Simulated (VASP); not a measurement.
# BeTe (R3m) in VASP: relaxation of the atoms with PBE

Aim: the relaxation of the atoms of BeTe with PBE.

Program: VASP 6.6.1. These are calculated values, not measurements. Logs are shortened: lines on timing, memory, paths and dates and some standing lists are left out, and cuts for length are marked.

## 1. The cell of the first run

The structure is trigonal, space group R3m (No. 160). The conventional cell has a = 3.945 Å, b = 3.945 Å, c = 9.899 Å, α = 90.00°, β = 90.00°, γ = 120.00°. Be (site symmetry 3m) has 4 Te at 2.42 to 2.47 Å within 3.2 Å. Te (site symmetry 3m) has 4 Be at 2.42 to 2.47 Å within 3.2 Å.

## 2. Relaxation of the atoms, PBE (strained cell)

INCAR reads:

```
ALGO = Normal ; EDIFF = 1E-7
EDIFFG = -0.002 ; ENCUT = 520
GGA = PE ; GGA_COMPAT = F
IBRION = 2 ; ISIF = 2
ISMEAR = 0 ; LASPH = T
LCHARG = F ; LREAL = F
LWAVE = F ; NELM = 120
NELMIN = 4 ; NSW = 60
PREC = Accurate ; SIGMA = 0.02
```

KPOINTS reads:

```
k-points
0
Gamma
  9 9 9
```

POSCAR reads:

```
BeTe
1.0
    0.0453152717      2.8350366884      2.8350366884
    2.8350366884      0.0453152717      2.8350366884
    2.8350366884      2.8350366884      0.0453152717
Be Te
1 1
Direct
    0.0000000000      0.0000000000      0.0000000000
    0.2500000000      0.2500000000      0.2500000000
```

Potentials or basis: VASP PAW PBE potentials, release 64 (Be, Te).

On the command line:

```sh
$ cat potpaw_PBE.64/Be/POTCAR potpaw_PBE.64/Te/POTCAR > POTCAR
$ mpirun -np 1 vasp_std > vasp.out
```

OUTCAR:

```text
EDIFF = 1E-7
   EDIFFG = -0.002
   ENCUT = 520
   GGA = PE
   IBRION = 2
   ISIF = 2
   ISMEAR = 0
   LASPH = T
   LREAL = F
   NELM = 120
   NELMIN = 4
   NSW = 60
   PREC = Accurate

 ion  position               nearest neighbor table
   1  0.000  0.000  0.000-   2 2.42   2 2.42   2 2.42   2 2.47
   2  0.250  0.250  0.250-   1 2.42   1 2.42   1 2.42   1 2.47

  LATTYP: Found a trigonal (rhomboedric) cell.
 ALAT       =     4.0096034122
 COS(alpha) =     0.5159181103

  Lattice vectors:

 A1 = (   0.0453152717,   2.8350366884,   2.8350366884)
 A2 = (   2.8350366884,   0.0453152717,   2.8350366884)
 A3 = (   2.8350366884,   2.8350366884,   0.0453152717)

Analysis of symmetry for initial positions (statically):
=====================================================================
 Subroutine PRICEL returns:
 Original cell was already a primitive cell.

 Routine SETGRP: Setting up the symmetry group for a
 trigonal (rhombohedral) supercell.

 Subroutine GETGRP returns: Found  6 space group operations
 (whereof  6 operations were pure point group operations)
 out of a pool of 12 trial point group operations.

The static configuration has the point symmetry C_3v.

Analysis of symmetry for dynamics (positions and initial velocities):
=====================================================================
 Subroutine PRICEL returns:
 Original cell was already a primitive cell.

 Routine SETGRP: Setting up the symmetry group for a
 trigonal (rhombohedral) supercell.

 Subroutine GETGRP returns: Found  6 space group operations
 (whereof  6 operations were pure point group operations)
 out of a pool of 12 trial point group operations.

The dynamic configuration has the point symmetry C_3v.

 Subroutine INISYM returns: Found  6 space group operations
 (whereof  6 operations are pure point group operations),
 and found     1 'primitive' translations

----------------------------------------------------------------------------------------

                                     Primitive cell

  volume of cell :      44.4803

  direct lattice vectors                    reciprocal lattice vectors
     0.045315272  2.835036688  2.835036688    -0.180650411  0.177808320  0.177808320
     2.835036688  0.045315272  2.835036688     0.177808320 -0.180650411  0.177808320
     2.835036688  2.835036688  0.045315272     0.177808320  0.177808320 -0.180650411

  length of vectors
     4.009603412  4.009603412  4.009603412     0.309622623  0.309622623  0.309622623

  position of ions in fractional coordinates (direct lattice)
     0.000000000  0.000000000  0.000000000
     0.250000000  0.250000000  0.250000000

  ion indices of the primitive-cell ions
   primitive index   ion index
                 1           1
                 2           2

----------------------------------------------------------------------------------------

 KPOINTS: k-points

Automatic generation of k-mesh.
 Grid dimensions read from file:
 generate k-points for:    9    9    9

 Generating k-lattice:

  Cartesian coordinates                     Fractional coordinates (reciprocal lattice)
    -0.020072268  0.019756480  0.019756480     0.111111111  0.000000000  0.000000000
     0.019756480 -0.020072268  0.019756480     0.000000000  0.111111111  0.000000000
     0.019756480  0.019756480 -0.020072268     0.000000000  0.000000000  0.111111111

  Length of vectors
     0.034402514  0.034402514  0.034402514

  Shift w.r.t. Gamma in fractional coordinates (k-lattice)
     0.000000000  0.000000000  0.000000000

 Subroutine IBZKPT returns following result:
 ===========================================

 Found     85 irreducible k-points:

 Following reciprocal coordinates:
            Coordinates               Weight
  0.000000  0.000000  0.000000      1.000000
  0.111111  0.000000  0.000000      6.000000
  0.222222  0.000000  0.000000      6.000000
  0.333333  0.000000  0.000000      6.000000
  0.444444  0.000000  0.000000      6.000000
  0.111111  0.111111  0.000000      6.000000
[... 16 lines left out ...]
 -0.333333  0.333333  0.000000      6.000000
  0.444444  0.444444  0.000000      6.000000
 [... further k-points ...]
   k-points           NKPTS =     85   k-points in BZ     NKDIM =     85   number of bands    NBANDS=      8
   number of dos      NEDOS =    301   number of ions     NIONS =      2
   total plane-waves  NPLWV =  27000
   dimension x,y,z NGX =    30 NGY =   30 NGZ =   30
   dimension x,y,z NGXF=    60 NGYF=   60 NGZF=   60
   ions per type =               1   1
   NGX,Y,Z   is equivalent  to a cutoff of  12.44, 12.44, 12.44 a.u.
   NGXF,Y,Z  is equivalent  to a cutoff of  24.88, 24.88, 24.88 a.u.
 SYSTEM =  unknown system
   PREC   = accura    normal or accurate (medium, high low for compatibility)
   ISTART =      0    job   : 0-new  1-cont  2-samecut
   ICHARG =      2    charge: 1-file 2-atom 10-const
   ISPIN  =      1    spin polarized calculation?
   LNONCOLLINEAR =      F non collinear calculations
   LSORBIT =      F    spin-orbit coupling
   LASPH  =      T    aspherical Exc in radial PAW
   ENCUT  =  520.0 eV  38.22 Ry    6.18 a.u.   7.46  7.46  7.46*2*pi/ulx,y,z
   NELM   =    120;   NELMIN=  4; NELMDL= -5     # of ELM steps
   EDIFF  = 0.1E-06   stopping-criterion for ELM
   LREAL  =      F    real-space projection
   EDIFFG = -.2E-02   stopping-criterion for IOM
   NSW    =     60    number of steps for IOM
   IBRION =      2    ionic relax: 0-MD 1-quasi-New 2-CG
   NFREE  =      1    steps in history (QN), initial steepest desc. (CG)
   ISIF   =      2    stress and relaxation
   ISYM   =      2    0-nonsym 1-usesym 2-fastsym
   POTIM  = 0.5000    time-step for ionic-motion
   TEBEG  =    0.0;   TEEND  =   0.0 temperature during run
   PSTRESS=    0.0 pullay stress
   NELECT =       8.0000    total number of electrons
   NUPDOWN=      -1.0000    fix difference up-down
   EMIN   =  10.00;   EMAX   =-10.00  energy-range for DOS
   EFERMI =   0.00;   METHOD = LEGACY
   ISMEAR =     0;   SIGMA  =   0.02  broadening in eV -4-tet -1-fermi 0-gaus
   EFERMI_NEDOS =   21; number of points for ismear=-14 and -15
   IALGO  =     38    algorithm
   IMIX   =      4    mixing-type and parameters
     AMIX     =   0.40;   BMIX     =  1.00
     AMIX_MAG =   1.60;   BMIX_MAG =  1.00
  volume/ion in A,a.u.               =      22.24       150.08
  Fermi-wavevector in a.u.,A,eV,Ry     =   0.924093  1.746283 11.618666  0.853948
  Thomas-Fermi vector in A             =   2.049801
   LORBIT       =      0    0 simple, 1 ext, 2 COOP (PROOUT), +10 PAW based schemes
   GGA     = PE    functional components
   LHFCALC =     F    Hartree Fock is set to
   AEXX    =    0.0000 exact exchange contribution
   IVDW    =     0    specifies the selected vdW correction
   LEPSILON=     F    determine dielectric tensor
   LRPA    =     F    only Hartree local field effects (RPA)
 conjugate gradient relaxation of ions
 non-spin polarized calculation
 Gauss-broadening in eV      SIGMA  =   0.02
  energy-cutoff  :      520.00
  volume of cell :       44.48
 maximum number of plane-waves:      1243
 NGX is ok and might be reduce to    30
   NGX = 15   NGY = 15   NGZ = 15

--------------------------------------- Ionic step        1  -------------------------------------------

 number of electron       8.0000000 magnetization

 Free energy of the ion-electron system (eV)
  ---------------------------------------------------
  ext. energy  EPLUGINS =         0.00000000
  ---------------------------------------------------
  free energy    TOTEN  =        -7.61380766 eV

  energy without entropy =       -7.61380766  energy(sigma->0) =       -7.61380766

------------------------ aborting loop because EDIFF is reached ----------------------------------------

  FORCE on cell =-STRESS in cart. coord.  units (eV):
  Direction    XX          YY          ZZ          XY          YZ          ZX
  --------------------------------------------------------------------------------------
  -------------------------------------------------------------------------------------
  Total        0.3985763      0.3985763      0.3985763     -0.2750419     -0.2750419     -0.2750419
  in kB       14.3566981     14.3566981     14.3566981     -9.9069959     -9.9069959     -9.9069959
  external PRESSURE =      14.3566981 kB  Pullay stress =       0.0000000 kB
[... 57 lines left out ...]
  energy  without entropy=       -7.6147813292  energy(sigma->0) =       -7.61478133

--------------------------------------- Ionic step        3  -------------------------------------------

 number of electron       8.0000000 magnetization

 Free energy of the ion-electron system (eV)
  ---------------------------------------------------
  ext. energy  EPLUGINS =         0.00000000
  ---------------------------------------------------
  free energy    TOTEN  =        -7.61495494 eV

  energy without entropy =       -7.61495494  energy(sigma->0) =       -7.61495494

 E-fermi :   5.3632     XC(G=0):  -9.0735

 val. band max:        5.2093774734   @ k =   0.0000   0.0000   0.0000
 cond. band min:       7.1236982362   @ k =   0.4444   0.4444   0.0000
 fundamental gap:      1.9143207628
 Fermi energy:         5.3632164394

 k-point     1 :       0.0000    0.0000    0.0000
  band No.  band energies     occupation
      1      -7.1826      2.00000
      2       5.0074      2.00000
      3       5.2094      2.00000
      4       5.2094      2.00000
      5       8.5045      0.00000
      6       8.8264      0.00000
      7       8.8264      0.00000
      8       9.0893      0.00000
[... 243 lines left out ...]
 k-point    24 :       0.4444    0.4444    0.0000
  band No.  band energies     occupation
      1      -5.4162      2.00000
      2       0.1489      2.00000
      3       2.4439      2.00000
      4       2.6253      2.00000
      5       7.1237      0.00000
      6       7.9131      0.00000
      7      14.5109      0.00000
      8      14.5572      0.00000

 [... further k-points ...]
[... 5 lines left out ...]
  --------------------------------------------------------------------------------------
  -------------------------------------------------------------------------------------
  Total        0.3875885      0.3875885      0.3875885     -0.2301252     -0.2301252     -0.2301252
  in kB       13.9609178     13.9609178     13.9609178     -8.2890976     -8.2890976     -8.2890976
  external PRESSURE =      13.9609178 kB  Pullay stress =       0.0000000 kB
[... 17 lines left out ...]
  FREE ENERGIE OF THE ION-ELECTRON SYSTEM (eV)
  ---------------------------------------------------
  free  energy   TOTEN  =        -7.6149549409 eV

  energy  without entropy=       -7.6149549409  energy(sigma->0) =       -7.61495494

 reached required accuracy - stopping structural energy minimisation
```

It took 1.9 min on 1 thread of Oxide Virtual Turin-like, shared host; peak memory 0.16 GiB.

What came out:

```
Free energy               : -7.6150 eV
Energy gained by relaxing : 0.6 meV/atom
Ionic steps               : 3
Pressure after relaxing   : 1.4 GPa
Band gap on the k mesh    : 1.91 eV (least direct gap 3.30 eV)
```

Step by step:
| step | energy change (eV) | largest force (eV/Å) | pressure (GPa) |
| --- | --- | --- | --- |
| 1 | 0.0000 | 0.1202 | 1.44 |
| 2 | -0.0010 | 0.0475 | 1.41 |
| 3 | -0.0011 | 0.0016 | 1.40 |

Final structure:
```xyz
2
Lattice="0.0453 2.8350 2.8350 2.8350 0.0453 2.8350 2.8350 2.8350 0.0453" Properties=species:S:1:pos:R:3 pbc="T T T"
Be    0.0055    0.0055    0.0055
Te    1.4233    1.4233    1.4233
```

Caveat: the cell differs from its parent crystal (strained cell); spin-orbit coupling is left out, which moves the levels of the heavy elements. A k mesh can miss the band edges.
